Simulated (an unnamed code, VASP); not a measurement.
# SiGe7: VASP beside the unnamed code

```
CELL_PARAMETERS angstrom
5.70309 0.00000 0.00000
0.00000 5.70309 0.00000
0.00000 0.00000 5.70309
ATOMIC_POSITIONS crystal
Si 0.00000 0.00000 0.00000
Ge 0.75383 0.75383 0.24617
Ge 0.75383 0.24617 0.75383
Ge 0.50000 0.50000 0.00000
Ge 0.24617 0.75383 0.75383
Ge 0.50000 0.00000 0.50000
Ge 0.24617 0.24617 0.24617
Ge 0.00000 0.50000 0.50000
```

Alike in both runs: functional PBE; k mesh 3 × 3 × 3; occupations gaussian, width 0.2 eV; no spin polarisation.

The unnamed code relaxed the structure, and its values are those at the end. VASP's run is a single point on that final structure, the one shown.

|  | VASP | unnamed code |
| --- | --- | --- |
| version | VASP 6.6.1 | unnamed code |
| potentials or method | VASP PAW PBE potentials, release 64 (Si, Ge_d) | scalar-relativistic, plane waves, PAW |
| plane-wave cutoff (eV) | 520 | 420 |
| valence electrons in the cell | 102 | 102 |

|  | VASP | unnamed code | unnamed code less VASP |
| --- | --- | --- | --- |
| pressure (GPa) | 0.6 | 0.7 | +0.05 |
| rms of the force components (eV/Å) | 0.031 | 0.032 | +0.0015 |

With one functional, cell and mesh, what is left measures potentials, basis and numerics.

Time and hardware:

|  | VASP | unnamed code |
| --- | --- | --- |
| wall time | not given | 13 s |
| run on | 1 core | 1 thread |
| processor | AMD EPYC 9R45 (Zen 5) | Intel Xeon Platinum 8259CL (Skylake/Cascade Lake) |
| launch command | `mpirun -np 1 vasp_std > vasp.out` | `dft run input.yaml --threads 1 --pin off --max-ram 2560MiB --backend cpu --events-out ev --progress --plain --runs-dir out` |

Each run was timed once on a host shared with other jobs, which can slow it. The unnamed code's time covers its whole relaxation, of 3 steps. The unnamed code was a development build.
